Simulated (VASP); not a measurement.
# Hf2N (P4_2/mnm) in VASP: further runs

Hf2N is run at these levels: PBEsol; tasks: single point.

Program: VASP 6.6.1. These are calculated values, not measurements. Logs are shortened: lines on timing, memory, paths and dates and some standing lists are left out, and cuts for length are marked.

## Step 1: The cell of the first run

It takes space group P4_2/mnm (No. 136, tetragonal). Conventional cell: a = 5.648 Å, b = 5.648 Å, c = 3.177 Å, α = 90.00°, β = 90.00°, γ = 90.00°. Hf (site symmetry m2m) has 3 N at 2.28 to 2.36 Å within 3.0 Å. Within 3.0 Å of N (site symmetry mmm) lie 6 Hf at 2.28 to 2.36 Å.

## Step 2: Single point, PBEsol (16.89 Å³/atom)

Contents of INCAR:

```
SYSTEM = Hf2N
PREC = Accurate ; ENCUT = 520
EDIFF = 1E-6 ; ISMEAR = 0
SIGMA = 0.15 ; LREAL = .False.
LASPH = .True. ; NELM = 80
ALGO = Normal ; ISIF = 2
LWAVE = .False. ; LCHARG = .False.
GGA = PS ; NBANDS = 34
```

Contents of KPOINTS:

```
regular mesh
0
Gamma
  8 8 14
  0 0 0
```

Contents of POSCAR:

```
Hf2N
1.0
    5.6481115503      0.0000000000      0.0000000000
    0.0000000000      5.6481115503      0.0000000000
    0.0000000000      0.0000000000      3.1770627470
Hf N
4 2
Direct
    0.2954631013      0.2954631013      0.0000000000
    0.7045368987      0.7045368987      0.0000000000
    0.7954631013      0.2045368987      0.5000000000
    0.2045368987      0.7954631013      0.5000000000
    0.0000000000      0.0000000000      0.0000000000
    0.5000000000      0.5000000000      0.5000000000
```

Potentials or basis: VASP PAW PBE potentials, release 64 (Hf_pv, N).

Run with:

```sh
$ cat potpaw_PBE.64/Hf_pv/POTCAR potpaw_PBE.64/N/POTCAR > POTCAR
$ mpirun -np 1 vasp_std > vasp.out
```

OUTCAR:

```text
SYSTEM = Hf2N
   PREC = Accurate
   ENCUT = 520
   EDIFF = 1E-6
   ISMEAR = 0
   LREAL = .False.
   LASPH = .True.
   NELM = 80
   ISIF = 2
   GGA = PS

 ion  position               nearest neighbor table
   1  0.295  0.295  0.000-   6 2.28   6 2.28   5 2.36   2 3.27   4 3.28   3 3.28   4 3.28   3 3.28
                             4 3.28   4 3.28   3 3.28   3 3.28
   2  0.705  0.705  0.000-   6 2.28   6 2.28   5 2.36   1 3.27   4 3.28   3 3.28   4 3.28   3 3.28
                             3 3.28   3 3.28   4 3.28   4 3.28
   3  0.795  0.205  0.500-   5 2.28   5 2.28   6 2.36   4 3.27   1 3.28   1 3.28   2 3.28   2 3.28
                             2 3.28   2 3.28   1 3.28   1 3.28
   4  0.205  0.795  0.500-   5 2.28   5 2.28   6 2.36   3 3.27   1 3.28   1 3.28   2 3.28   2 3.28
                             1 3.28   1 3.28   2 3.28   2 3.28
   5  0.000  0.000  0.000-   3 2.28   4 2.28   3 2.28   4 2.28   1 2.36   2 2.36
   6  0.500  0.500  0.500-   1 2.28   2 2.28   1 2.28   2 2.28   3 2.36   4 2.36

  LATTYP: Found a simple tetragonal cell.
 ALAT       =     5.6481115503
 C/A-ratio  =     0.5625000000

  Lattice vectors:

 A1 = (   5.6481115503,   0.0000000000,   0.0000000000)
 A2 = (   0.0000000000,   5.6481115503,   0.0000000000)
 A3 = (   0.0000000000,   0.0000000000,   3.1770627470)

Analysis of symmetry for initial positions (statically):
=====================================================================
 Subroutine PRICEL returns:
 Original cell was already a primitive cell.

 Routine SETGRP: Setting up the symmetry group for a
 simple tetragonal supercell.

 Subroutine GETGRP returns: Found 16 space group operations
 (whereof  8 operations were pure point group operations)
 out of a pool of 16 trial point group operations.

The static configuration has the point symmetry D_2h.
 The point group associated with its full space group is D_4h.

Analysis of symmetry for dynamics (positions and initial velocities):
=====================================================================
 Subroutine PRICEL returns:
 Original cell was already a primitive cell.

 Routine SETGRP: Setting up the symmetry group for a
 simple tetragonal supercell.

 Subroutine GETGRP returns: Found 16 space group operations
 (whereof  8 operations were pure point group operations)
 out of a pool of 16 trial point group operations.

The dynamic configuration has the point symmetry D_2h.
 The point group associated with its full space group is D_4h.

 Subroutine INISYM returns: Found 16 space group operations
 (whereof  8 operations are pure point group operations),
 and found     1 'primitive' translations

----------------------------------------------------------------------------------------

                                     Primitive cell

  volume of cell :     101.3520

  direct lattice vectors                    reciprocal lattice vectors
     5.648111550  0.000000000  0.000000000     0.177050328  0.000000000  0.000000000
     0.000000000  5.648111550  0.000000000     0.000000000  0.177050328  0.000000000
     0.000000000  0.000000000  3.177062747     0.000000000  0.000000000  0.314756138

  length of vectors
     5.648111550  5.648111550  3.177062747     0.177050328  0.177050328  0.314756138

  position of ions in fractional coordinates (direct lattice)
     0.295463101  0.295463101  0.000000000
     0.704536899  0.704536899  0.000000000
     0.795463101  0.204536899  0.500000000
     0.204536899  0.795463101  0.500000000
     0.000000000  0.000000000  0.000000000
     0.500000000  0.500000000  0.500000000

  ion indices of the primitive-cell ions
   primitive index   ion index
                 1           1
                 2           2
                 3           3
                 4           4
                 5           5
                 6           6

----------------------------------------------------------------------------------------

 KPOINTS: regular mesh

Automatic generation of k-mesh.
 Grid dimensions read from file:
 generate k-points for:    8    8   14

 Generating k-lattice:

  Cartesian coordinates                     Fractional coordinates (reciprocal lattice)
     0.022131291  0.000000000  0.000000000     0.125000000  0.000000000  0.000000000
     0.000000000  0.022131291  0.000000000     0.000000000  0.125000000  0.000000000
     0.000000000  0.000000000  0.022482581     0.000000000  0.000000000  0.071428571

  Length of vectors
     0.022131291  0.022131291  0.022482581

  Shift w.r.t. Gamma in fractional coordinates (k-lattice)
     0.000000000  0.000000000  0.000000000

 Subroutine IBZKPT returns following result:
 ===========================================

 Found    120 irreducible k-points:

 Following reciprocal coordinates:
            Coordinates               Weight
  0.000000  0.000000  0.000000      1.000000
  0.125000  0.000000  0.000000      4.000000
  0.250000  0.000000  0.000000      4.000000
  0.375000  0.000000  0.000000      4.000000
  0.500000  0.000000  0.000000      2.000000
  0.125000  0.125000  0.000000      4.000000
[... 16 lines left out ...]
  0.375000  0.125000  0.071429     16.000000
  0.500000  0.125000  0.071429      8.000000
 [... further k-points ...]
   k-points           NKPTS =    120   k-points in BZ     NKDIM =    120   number of bands    NBANDS=     34
   number of dos      NEDOS =    301   number of ions     NIONS =      6
   total plane-waves  NPLWV =  42336
   dimension x,y,z NGX =    42 NGY =   42 NGZ =   24
   dimension x,y,z NGXF=    84 NGYF=   84 NGZF=   48
   ions per type =               4   2
   NGX,Y,Z   is equivalent  to a cutoff of  12.36, 12.36, 12.56 a.u.
   NGXF,Y,Z  is equivalent  to a cutoff of  24.72, 24.72, 25.12 a.u.
 SYSTEM =  Hf2N
   PREC   = accura    normal or accurate (medium, high low for compatibility)
   ISTART =      0    job   : 0-new  1-cont  2-samecut
   ICHARG =      2    charge: 1-file 2-atom 10-const
   ISPIN  =      1    spin polarized calculation?
   LNONCOLLINEAR =      F non collinear calculations
   LSORBIT =      F    spin-orbit coupling
   LASPH  =      T    aspherical Exc in radial PAW
   ENCUT  =  520.0 eV  38.22 Ry    6.18 a.u.  10.50 10.50  5.91*2*pi/ulx,y,z
   NELM   =     80;   NELMIN=  2; NELMDL= -5     # of ELM steps
   EDIFF  = 0.1E-05   stopping-criterion for ELM
   LREAL  =      F    real-space projection
   EDIFFG = 0.1E-04   stopping-criterion for IOM
   NSW    =      0    number of steps for IOM
   IBRION =     -1    ionic relax: 0-MD 1-quasi-New 2-CG
   NFREE  =      0    steps in history (QN), initial steepest desc. (CG)
   ISIF   =      2    stress and relaxation
   ISYM   =      2    0-nonsym 1-usesym 2-fastsym
   POTIM  = 0.5000    time-step for ionic-motion
   TEBEG  =    0.0;   TEEND  =   0.0 temperature during run
   PSTRESS=    0.0 pullay stress
   NELECT =      50.0000    total number of electrons
   NUPDOWN=      -1.0000    fix difference up-down
   EMIN   =  10.00;   EMAX   =-10.00  energy-range for DOS
   EFERMI =   0.00;   METHOD = LEGACY
   ISMEAR =     0;   SIGMA  =   0.15  broadening in eV -4-tet -1-fermi 0-gaus
   EFERMI_NEDOS =   21; number of points for ismear=-14 and -15
   IALGO  =     38    algorithm
   IMIX   =      4    mixing-type and parameters
     AMIX     =   0.40;   BMIX     =  1.00
     AMIX_MAG =   1.60;   BMIX_MAG =  1.00
  volume/ion in A,a.u.               =      16.89       113.99
  Fermi-wavevector in a.u.,A,eV,Ry     =   1.293562  2.444479 22.766680  1.673304
  Thomas-Fermi vector in A             =   2.425200
   LORBIT       =      0    0 simple, 1 ext, 2 COOP (PROOUT), +10 PAW based schemes
   GGA     = PS    functional components
   LHFCALC =     F    Hartree Fock is set to
   AEXX    =    0.0000 exact exchange contribution
   IVDW    =     0    specifies the selected vdW correction
   LEPSILON=     F    determine dielectric tensor
   LRPA    =     F    only Hartree local field effects (RPA)
 non-spin polarized calculation
 Gauss-broadening in eV      SIGMA  =   0.15
  energy-cutoff  :      520.00
  volume of cell :      101.35
 maximum number of plane-waves:      2768
   NGX = 21   NGY = 21   NGZ = 11

 number of electron      49.9999994 magnetization

 Free energy of the ion-electron system (eV)
  ---------------------------------------------------
  ext. energy  EPLUGINS =         0.00000000
  ---------------------------------------------------
  free energy    TOTEN  =       -66.47742850 eV

  energy without entropy =      -66.44502182  energy(sigma->0) =      -66.46122516

 E-fermi :   5.0507     XC(G=0): -11.6093

 val. band max:        5.0399825021   @ k =   0.5000   0.3750   0.2143
 cond. band min:       5.0629897408   @ k =   0.3750   0.2500   0.2143
 fundamental gap:      0.0230072387
 Fermi energy:         5.0507292751

 k-point     1 :       0.0000    0.0000    0.0000
  band No.  band energies     occupation
      1     -26.1052      2.00000
      2     -25.8323      2.00000
      3     -25.7874      2.00000
      4     -25.7874      2.00000
      5     -25.4914      2.00000
      6     -25.4606      2.00000
[... 26 lines left out ...]
     33       7.6395      0.00000
     34       7.6861      0.00000

 k-point     2 :       0.1250    0.0000    0.0000
  band No.  band energies     occupation
      1     -26.0914      2.00000
      2     -25.8270      2.00000
      3     -25.8004      2.00000
      4     -25.7660      2.00000
      5     -25.4924      2.00000
      6     -25.4560      2.00000
[... 26 lines left out ...]
     33       7.7012      0.00000
     34       7.9978      0.00000

 k-point     3 :       0.2500    0.0000    0.0000
  band No.  band energies     occupation
      1     -26.0535      2.00000
      2     -25.8358      2.00000
      3     -25.8003      2.00000
      4     -25.7145      2.00000
      5     -25.5114      2.00000
      6     -25.4568      2.00000
[... 26 lines left out ...]
     33       7.8618      0.00000
     34       8.4753      0.00000

 k-point     4 :       0.3750    0.0000    0.0000
  band No.  band energies     occupation
      1     -26.0006      2.00000
      2     -25.8855      2.00000
      3     -25.7450      2.00000
      4     -25.6468      2.00000
      5     -25.5782      2.00000
      6     -25.5081      2.00000
[... 26 lines left out ...]
     33       8.2199      0.00000
     34       9.0247      0.00000

 k-point     5 :       0.5000    0.0000    0.0000
  band No.  band energies     occupation
      1     -25.9423      2.00000
      2     -25.9423      2.00000
      3     -25.6657      2.00000
      4     -25.6657      2.00000
      5     -25.5739      2.00000
      6     -25.5739      2.00000
[... 621 lines left out ...]
 k-point    22 :       0.2500    0.1250    0.0714
  band No.  band energies     occupation
      1     -26.0304      2.00000
      2     -25.8203      2.00000
      3     -25.7885      2.00000
      4     -25.7142      2.00000
      5     -25.5104      2.00000
      6     -25.4733      2.00000
[... 26 lines left out ...]
     33       8.1078      0.00000
     34       8.8295      0.00000

 k-point    23 :       0.3750    0.1250    0.0714
  band No.  band energies     occupation
      1     -25.9782      2.00000
      2     -25.8660      2.00000
      3     -25.7388      2.00000
      4     -25.6537      2.00000
      5     -25.5755      2.00000
      6     -25.5224      2.00000
[... 26 lines left out ...]
     33       8.4158      0.00000
     34       9.2168      0.00000

 k-point    24 :       0.5000    0.1250    0.0714
  band No.  band energies     occupation
      1     -25.9211      2.00000
      2     -25.9211      2.00000
      3     -25.6651      2.00000
      4     -25.6651      2.00000
      5     -25.5821      2.00000
      6     -25.5821      2.00000
[... 26 lines left out ...]
     33       8.8299      0.00000
     34       8.8299      0.00000

 [... further k-points ...]
[... 5 lines left out ...]
  --------------------------------------------------------------------------------------
  -------------------------------------------------------------------------------------
  Total      -15.3727090    -15.3727090     -3.8044059     -0.0000000      0.0000000      0.0000000
  in kB     -243.0125298   -243.0125298    -60.1402325     -0.0000000      0.0000000      0.0000000
  external PRESSURE =    -182.0550974 kB  Pullay stress =       0.0000000 kB

 VOLUME and BASIS-vectors are now :
 -----------------------------------------------------------------------------
  energy-cutoff  :      520.00
  volume of cell :      101.35
      direct lattice vectors                 reciprocal lattice vectors
     5.648111550  0.000000000  0.000000000     0.177050328  0.000000000  0.000000000
     0.000000000  5.648111550  0.000000000     0.000000000  0.177050328  0.000000000
     0.000000000  0.000000000  3.177062747     0.000000000  0.000000000  0.314756138

 POSITION                                       TOTAL-FORCE (eV/Angst)
 -----------------------------------------------------------------------------------
      1.66881      1.66881      0.00000         0.354385      0.354385     -0.000000
      3.97930      3.97930      0.00000        -0.354385     -0.354385      0.000000
      4.49286      1.15525      1.58853         0.354385     -0.354385      0.000000
      1.15525      4.49286      1.58853        -0.354385      0.354385     -0.000000
      0.00000      0.00000      0.00000         0.000000      0.000000     -0.000000
      2.82406      2.82406      1.58853         0.000000      0.000000     -0.000000
 -----------------------------------------------------------------------------------
    total drift:                                0.000000     -0.000000     -0.000000

  FREE ENERGIE OF THE ION-ELECTRON SYSTEM (eV)
  ---------------------------------------------------
  free  energy   TOTEN  =       -66.4774284958 eV

  energy  without entropy=      -66.4450218199  energy(sigma->0) =      -66.46122516
```

It took 3.2 min on 1 thread of Intel Xeon 6975P-C (Granite Rapids), shared host; peak memory 0.43 GiB.

Results:

| Quantity | Value |
| --- | --- |
| Free energy | -66.4774 eV |
| Pressure | -18.2 GPa |
| Largest force | 0.501 eV/Å |
| Band gap on the k mesh | zero (bands 25 and 26 overlap by 2.19 eV) |

Forces in eV/Å, atoms in the order of the input:
```
Hf   0.354  0.354  0.000
Hf  -0.354 -0.354  0.000
Hf   0.354 -0.354  0.000
Hf  -0.354  0.354  0.000
N    0.000  0.000  0.000
N    0.000  0.000  0.000
```

Stress tensor (GPa, compression positive):
```
-24.30   0.00   0.00
  0.00 -24.30   0.00
  0.00   0.00  -6.01
```

Levels at points of the mesh, in eV from the Fermi level:
```
           k point  band 21  band 22  band 23  band 24  band 25  band 26  band 27  band 28  band 29  band 30
(0.00, 0.00, 0.00)    -3.03    -1.98    -0.48     0.39     0.81     0.81     1.06     1.74     2.21     2.21
(0.50, 0.00, 0.00)    -2.48    -2.48    -1.02    -1.02     1.14     1.14     1.30     1.30     2.37     2.37
(0.50, 0.50, 0.00)    -1.76    -1.76    -1.53    -1.53     0.98     0.98     1.14     1.14     1.22     1.22
(0.00, 0.00, 0.50)    -1.22    -1.22    -1.15    -1.15    -1.05    -1.05     1.68     1.68     3.16     3.16
(0.50, 0.00, 0.50)    -1.72    -1.72    -1.00    -1.00    -0.77    -0.77     1.47     1.47     3.20     3.20
(0.50, 0.50, 0.50)    -1.36    -1.36    -0.86    -0.86    -0.46    -0.46     1.02     1.02     2.56     2.56
```

Caveat: the stress differs along the axes, from -24 to -6 GPa; the PAW data sets were made with another functional, which shifts forces and pressure a little; spin-orbit coupling is left out, which moves the levels of the heavy elements.

## Step 3: Single point, PBEsol (16.89 Å³/atom)

Contents of INCAR:

```
SYSTEM = Hf2N
PREC = Accurate
ENCUT = 520
EDIFF = 1E-6
ISMEAR = 0
SIGMA = 0.15
LREAL = .False.
LASPH = .True.
NELM = 80
ALGO = Normal
ISIF = 2
LWAVE = .False.
LCHARG = .True.
GGA = PS
LELF = .True.
LVHAR = .True.
NBANDS = 34
```

Contents of KPOINTS:

```
Automatic mesh
0
Gamma
  8 8 14
  0 0 0
```

POSCAR: that of step 2 with these lines changed.

```diff
@@ -2,5 +2,5 @@
 1.0
-    5.6481115503      0.0000000000      0.0000000000
-    0.0000000000      5.6481115503      0.0000000000
-    0.0000000000      0.0000000000      3.1770627470
+    5.5483211831      0.0000000000      0.0000000000
+    0.0000000000      5.5483211831      0.0000000000
+    0.0000000000      0.0000000000      3.2923737901
 Hf N
```

Potentials or basis: VASP PAW PBE potentials, release 64 (Hf_pv, N).

Run with:

```sh
$ cat potpaw_PBE.64/Hf_pv/POTCAR potpaw_PBE.64/N/POTCAR > POTCAR
$ mpirun -np 1 vasp_std > vasp.out
```

It took 3.4 min on 1 thread of Intel Xeon 6975P-C (Granite Rapids), shared host; peak memory 0.44 GiB.

It converged, with:

```
Free energy            : -66.7370 eV
Pressure               : -19.2 GPa
Largest force          : 0.279 eV/Å
Band gap on the k mesh : zero (bands 25 and 26 overlap by 2.33 eV)
```

Forces in eV/Å, atoms in the order of the input:
```
Hf   0.197  0.197  0.000
Hf  -0.197 -0.197  0.000
Hf   0.197 -0.197  0.000
Hf  -0.197  0.197  0.000
N    0.000  0.000  0.000
N    0.000  0.000  0.000
```

Stress tensor (GPa, compression positive):
```
-20.85   0.00   0.00
  0.00 -20.85   0.00
  0.00   0.00 -15.93
```

Levels at points of the mesh, in eV from the Fermi level:
| k point | band 21 | band 22 | band 23 | band 24 | band 25 | band 26 | band 27 | band 28 | band 29 | band 30 |
| --- | --- | --- | --- | --- | --- | --- | --- | --- | --- | --- |
| (0.00, 0.00, 0.00) | -3.25 | -1.93 | -0.38 | 0.64 | 0.93 | 0.93 | 1.22 | 1.32 | 1.81 | 1.81 |
| (0.50, 0.00, 0.00) | -2.38 | -2.38 | -0.96 | -0.96 | 1.18 | 1.18 | 1.59 | 1.59 | 1.90 | 1.90 |
| (0.50, 0.50, 0.00) | -1.66 | -1.66 | -1.41 | -1.41 | 0.99 | 0.99 | 1.27 | 1.27 | 1.38 | 1.38 |
| (0.00, 0.00, 0.50) | -1.31 | -1.31 | -1.16 | -1.16 | -1.14 | -1.14 | 1.86 | 1.86 | 3.25 | 3.25 |
| (0.50, 0.00, 0.50) | -1.73 | -1.73 | -1.10 | -1.10 | -0.85 | -0.85 | 1.56 | 1.56 | 3.32 | 3.32 |
| (0.50, 0.50, 0.50) | -1.47 | -1.47 | -0.75 | -0.75 | -0.62 | -0.62 | 1.08 | 1.08 | 2.61 | 2.61 |

Caveat: the cell stands under tension; the PAW data sets were made with another functional, which shifts forces and pressure a little; spin-orbit coupling is left out, which moves the levels of the heavy elements.

The gap in the log of VASP goes by the Fermi energy; the results here count the filled bands.